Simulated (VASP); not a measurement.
A run of VASP 6.6.1 is set up as follows.

The input INCAR:

```
PREC = Accurate ; ENCUT = 400
EDIFF = 1E-6 ; ISMEAR = -1
SIGMA = 0.05 ; LREAL = F
LASPH = T ; NELM = 120
ALGO = Normal ; ISIF = 2
LWAVE = F ; LCHARG = F
LDIPOL = T ; IDIPOL = 3
DIPOL = 0.5 0.5 0.500 ; GGA = PE
NBANDS = 48 ; GGA_COMPAT = F
NELMDL = -8
```

The input KPOINTS:

```
regular mesh
0
Gamma
  10 10 1
```

The input POSCAR:

```
Ag4Au3
1.0
    2.9351665953      0.0000000000      0.0000000000
   -1.4675832976      2.5419288359      0.0000000000
    0.0000000000      0.0000000000     29.0907151500
Ag Au
4 3
Direct
    0.0000000000      0.0000000000      0.2578142188
    0.0000000000      0.0000000000      0.4192714063
    0.0000000000      0.0000000000      0.5807285937
    0.0000000000      0.0000000000      0.7421857812
    0.6666666700      0.3333333400      0.3385428125
    0.6666666700      0.3333333400      0.5000000000
    0.6666666700      0.3333333400      0.6614571875
```

Potentials or basis: VASP PAW PBE potentials, release 64 (Ag, Au).

Command:

```sh
$ cat potpaw_PBE.64/Ag/POTCAR potpaw_PBE.64/Au/POTCAR > POTCAR
$ mpirun -np 1 vasp_std > vasp.out
```

Q: Estimate the band gap on the k mesh.

A: Zero (an odd number of electrons rules out a gap without spin polarisation).

Q: What does it give for the largest force?

A: 0.155 eV/Å.

Forces on the atoms (eV/Å):
```
Ag   0.000  0.000 -0.155
Ag   0.000  0.000 -0.053
Ag   0.000  0.000  0.053
Ag   0.000  0.000  0.155
Au   0.000  0.000  0.049
Au   0.000  0.000  0.000
Au   0.000  0.000 -0.049
```

Caveat: spin-orbit coupling is left out, which moves the levels of the heavy elements.

Cost: the PBE single point behind this (7 atoms in its input) took 5.3 min (wall time) on one MPI rank of Intel Xeon 8481C. The host was shared, so the time is rough.
